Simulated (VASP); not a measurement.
# LiF (Fm-3m) in VASP: electric field gradients with PBE

Aim: the electric field gradients of LiF with PBE.

Everything below comes from runs of VASP 6.6.1. Logs are shortened: lines on timing, memory, paths and dates and some standing lists are left out, and cuts for length are marked.

## 1. The cell of the first run

Symmetry: Fm-3m, No. 225, cubic system. The conventional cell has a = 4.028 Å, b = 4.028 Å, c = 4.028 Å, α = 90.00°, β = 90.00°, γ = 90.00°. Li (site symmetry m-3m) has 6 F at 2.01 Å within 2.7 Å. Within 2.7 Å of F (site symmetry m-3m) lie 6 Li at 2.01 Å.

## 2. Electric field gradients, PBE, non-collinear spin, zero start, spin-orbit coupling

File INCAR:

```
ALGO = Normal
EDIFF = 1E-8
ENCUT = 650
GGA = PE
GGA_COMPAT = False
ISIF = 2
ISMEAR = -1
LASPH = True
LCHARG = False
LEFG = True
LNONCOLLINEAR = True
LORBIT = 11
LORBMOM = True
LREAL = False
LSORBIT = True
LWAVE = False
MAGMOM = 0 0 0 0 0 0
NBANDS = 22
NELM = 200
PREC = Accurate
SIGMA = 0.02
```

File KPOINTS:

```
k-points
0
Gamma
  8 8 8
```

File POSCAR:

```
LiF
1.0
    0.0000000000      2.0140000000      2.0140000000
    2.0140000000      0.0000000000      2.0140000000
    2.0140000000      2.0140000000      0.0000000000
Li F
1 1
Direct
    0.0000000000      0.0000000000      0.0000000000
    0.5000000000      0.5000000000      0.5000000000
```

Potentials or basis: VASP PAW PBE potentials, release 64 (Li_sv, F).

On the command line:

```console
$ cat potpaw_PBE.64/Li_sv/POTCAR potpaw_PBE.64/F/POTCAR > POTCAR
$ mpirun -np 1 vasp_ncl > vasp.out
```

OUTCAR:

```text
EDIFF = 1E-8
   ENCUT = 650
   GGA = PE
   ISIF = 2
   ISMEAR = -1
   LASPH = True
   LNONCOLLINEAR = True
   LORBIT = 11
   LREAL = False
   LSORBIT = True
   NELM = 200
   PREC = Accurate

 ion  position               nearest neighbor table
   1  0.000  0.000  0.000-   2 2.01   2 2.01   2 2.01   2 2.01   2 2.01   2 2.01
   2  0.500  0.500  0.500-   1 2.01   1 2.01   1 2.01   1 2.01   1 2.01   1 2.01

  LATTYP: Found a face centered cubic cell.
 ALAT       =     4.0280000000

  Lattice vectors:

 A1 = (   0.0000000000,   2.0140000000,   2.0140000000)
 A2 = (   2.0140000000,   0.0000000000,   2.0140000000)
 A3 = (   2.0140000000,   2.0140000000,   0.0000000000)

Analysis of symmetry for initial positions (statically):
=====================================================================
 Subroutine PRICEL returns:
 Original cell was already a primitive cell.

 Routine SETGRP: Setting up the symmetry group for a
 face centered cubic supercell.

 Subroutine GETGRP returns: Found 48 space group operations
 (whereof 48 operations were pure point group operations)
 out of a pool of 48 trial point group operations.

The static configuration has the point symmetry O_h .

Analysis of symmetry for dynamics (positions and initial velocities):
=====================================================================
 Subroutine PRICEL returns:
 Original cell was already a primitive cell.

 Routine SETGRP: Setting up the symmetry group for a
 face centered cubic supercell.

 Subroutine GETGRP returns: Found 48 space group operations
 (whereof 48 operations were pure point group operations)
 out of a pool of 48 trial point group operations.

The dynamic configuration has the point symmetry O_h .

Analysis of structural, dynamic, and magnetic symmetry:
=====================================================================
 Subroutine PRICEL returns:
 Original cell was already a primitive cell.

 Routine SETGRP: Setting up the symmetry group for a
 face centered cubic supercell.

 Subroutine GETGRP returns: Found 48 space group operations
 (whereof 48 operations were pure point group operations)
 out of a pool of 48 trial point group operations.

The overall configuration has the point symmetry O_h .

 Subroutine INISYM returns: Found 48 space group operations
 (whereof 48 operations are pure point group operations),
 and found     1 'primitive' translations

----------------------------------------------------------------------------------------

                                     Primitive cell

  volume of cell :      16.3384

  direct lattice vectors                    reciprocal lattice vectors
     0.000000000  2.014000000  2.014000000    -0.248262165  0.248262165  0.248262165
     2.014000000  0.000000000  2.014000000     0.248262165 -0.248262165  0.248262165
     2.014000000  2.014000000  0.000000000     0.248262165  0.248262165 -0.248262165

  length of vectors
     2.848226115  2.848226115  2.848226115     0.430002683  0.430002683  0.430002683

  position of ions in fractional coordinates (direct lattice)
     0.000000000  0.000000000  0.000000000
     0.500000000  0.500000000  0.500000000

  ion indices of the primitive-cell ions
   primitive index   ion index
                 1           1
                 2           2

----------------------------------------------------------------------------------------

 KPOINTS: k-points

Automatic generation of k-mesh.
 Grid dimensions read from file:
 generate k-points for:    8    8    8

 Generating k-lattice:

  Cartesian coordinates                     Fractional coordinates (reciprocal lattice)
    -0.031032771  0.031032771  0.031032771     0.125000000  0.000000000  0.000000000
     0.031032771 -0.031032771  0.031032771     0.000000000  0.125000000  0.000000000
     0.031032771  0.031032771 -0.031032771     0.000000000  0.000000000  0.125000000

[... 726 lines left out ...]
  in kB       11.5404182     11.5404182     11.5404182      0.0000000     -0.0000000      0.0000000
  external PRESSURE =      11.5404182 kB  Pullay stress =       0.0000000 kB

 VOLUME and BASIS-vectors are now :
 -----------------------------------------------------------------------------
  energy-cutoff  :      650.00
  volume of cell :       16.34
      direct lattice vectors                 reciprocal lattice vectors
     0.000000000  2.014000000  2.014000000    -0.248262165  0.248262165  0.248262165
     2.014000000  0.000000000  2.014000000     0.248262165 -0.248262165  0.248262165
     2.014000000  2.014000000  0.000000000     0.248262165  0.248262165 -0.248262165

 POSITION                                       TOTAL-FORCE (eV/Angst)
 -----------------------------------------------------------------------------------
      0.00000      0.00000      0.00000        -0.000000     -0.000000     -0.000000
      2.01400      2.01400      2.01400         0.000000      0.000000      0.000000
 -----------------------------------------------------------------------------------
    total drift:                               -0.000000     -0.000000     -0.000000

  FREE ENERGIE OF THE ION-ELECTRON SYSTEM (eV)
  ---------------------------------------------------
  free  energy   TOTEN  =        -9.6419632721 eV

  energy  without entropy=       -9.6419632721  energy(sigma->0) =       -9.64196327

 Electric field gradients (V/A^2)
---------------------------------------------------------------------
 ion       V_xx      V_yy      V_zz      V_xy      V_xz      V_yz
---------------------------------------------------------------------
   1      -0.000     0.000     0.000    -0.001    -0.001    -0.001
   2       0.000     0.000    -0.000     0.000     0.000     0.000
---------------------------------------------------------------------

 Electric field gradients after diagonalization (V/A^2)
 (convention: |V_zz| > |V_xx| > |V_yy|)
----------------------------------------------------------------------
 ion       V_xx      V_yy      V_zz     asymmetry (V_yy - V_xx)/ V_zz
----------------------------------------------------------------------
   1       0.001     0.001    -0.002       0.000
   2      -0.000    -0.000     0.000       0.000
----------------------------------------------------------------------

           NMR quadrupolar parameters

 Cq : quadrupolar parameter    Cq=e*Q*V_zz/h
 eta: asymmetry parameters     (V_yy - V_xx)/ V_zz
 Q  : nuclear electric quadrupole moment in mb (millibarn)
----------------------------------------------------------------------
 ion       Cq(MHz)       eta       Q (mb)
----------------------------------------------------------------------
   1      -0.000       0.000       1.000
   2       0.000       0.000       1.000
----------------------------------------------------------------------

 orbital moment (x)

 # of ion     p       tot
 --------------------------------
  1         0.000   0.000
  2         0.000   0.000
 --------------------------------
            0.000   0.000

 orbital moment (y)

 # of ion     p       tot
 --------------------------------
  1        -0.000  -0.000
  2         0.000   0.000
 --------------------------------
            0.000   0.000

 orbital moment (z)

 # of ion     p       tot
 --------------------------------
  1         0.000   0.000
  2         0.000   0.000
 --------------------------------
            0.000   0.000

 Spin-Orbit-Coupling matrix elements

 Ion:    1  E_soc:     -0.0000001
 l=   1
     0.0000000    -0.0000000    -0.0000000
    -0.0000000     0.0000000    -0.0000000
    -0.0000000    -0.0000000     0.0000000
 l=   2
     0.0000000     0.0000000     0.0000000     0.0000000     0.0000000
     0.0000000     0.0000000     0.0000000     0.0000000     0.0000000
     0.0000000     0.0000000     0.0000000     0.0000000     0.0000000
     0.0000000     0.0000000     0.0000000     0.0000000     0.0000000
     0.0000000     0.0000000     0.0000000     0.0000000     0.0000000
 l=   3
     0.0000000     0.0000000     0.0000000     0.0000000     0.0000000     0.0000000     0.0000000
     0.0000000     0.0000000     0.0000000     0.0000000     0.0000000     0.0000000     0.0000000
     0.0000000     0.0000000     0.0000000     0.0000000     0.0000000     0.0000000     0.0000000
     0.0000000     0.0000000     0.0000000     0.0000000     0.0000000     0.0000000     0.0000000
     0.0000000     0.0000000     0.0000000     0.0000000     0.0000000     0.0000000     0.0000000
     0.0000000     0.0000000     0.0000000     0.0000000     0.0000000     0.0000000     0.0000000
     0.0000000     0.0000000     0.0000000     0.0000000     0.0000000     0.0000000     0.0000000

 Ion:    2  E_soc:     -0.0003489
 l=   1
     0.0000000    -0.0000582    -0.0000582
    -0.0000582     0.0000000    -0.0000582
    -0.0000582    -0.0000582     0.0000000
 l=   2
     0.0000000     0.0000000     0.0000000     0.0000000     0.0000000
     0.0000000     0.0000000     0.0000000     0.0000000     0.0000000
     0.0000000     0.0000000     0.0000000     0.0000000     0.0000000
     0.0000000     0.0000000     0.0000000     0.0000000     0.0000000
     0.0000000     0.0000000     0.0000000     0.0000000     0.0000000
 l=   3
     0.0000000     0.0000000     0.0000000     0.0000000     0.0000000     0.0000000     0.0000000
     0.0000000     0.0000000     0.0000000     0.0000000     0.0000000     0.0000000     0.0000000
     0.0000000     0.0000000     0.0000000     0.0000000     0.0000000     0.0000000     0.0000000
     0.0000000     0.0000000     0.0000000     0.0000000     0.0000000     0.0000000     0.0000000
     0.0000000     0.0000000     0.0000000     0.0000000     0.0000000     0.0000000     0.0000000
     0.0000000     0.0000000     0.0000000     0.0000000     0.0000000     0.0000000     0.0000000
     0.0000000     0.0000000     0.0000000     0.0000000     0.0000000     0.0000000     0.0000000

 total charge

# of ion       s       p       d       tot
------------------------------------------
    1        2.017   0.048   0.000   2.065
    2        1.724   4.414   0.000   6.138
--------------------------------------------------
tot          3.741   4.462   0.000   8.203

 magnetization (x)

# of ion       s       p       d       tot
------------------------------------------
    1        0.000   0.000   0.000   0.000
    2       -0.000  -0.000   0.000  -0.000
--------------------------------------------------
tot         -0.000   0.000   0.000   0.000

 magnetization (y)

# of ion       s       p       d       tot
------------------------------------------
    1       -0.000  -0.000   0.000  -0.000
    2        0.000   0.000   0.000   0.000
--------------------------------------------------
tot         -0.000  -0.000   0.000  -0.000

 magnetization (z)

# of ion       s       p       d       tot
------------------------------------------
    1       -0.000  -0.000   0.000  -0.000
    2        0.000   0.000   0.000   0.000
--------------------------------------------------
tot          0.000  -0.000   0.000   0.000
```

Wall time 43 s (1 thread of Intel Xeon 8481C, shared host); peak memory 0.19 GiB.

What came out:

* Free energy: -9.6420 eV
* Pressure: 1.2 GPa
* Net moment: 0.00 μB per cell
* Largest electric field gradient by atom: under 0.05 V/Å² on every atom
* Valence electrons inside the program's atomic spheres: Li 2.06; F 6.14

Moments on the atoms (μB; x, y, z):
```
Li  0.00 0.00 0.00
F   0.00 0.00 0.00
```
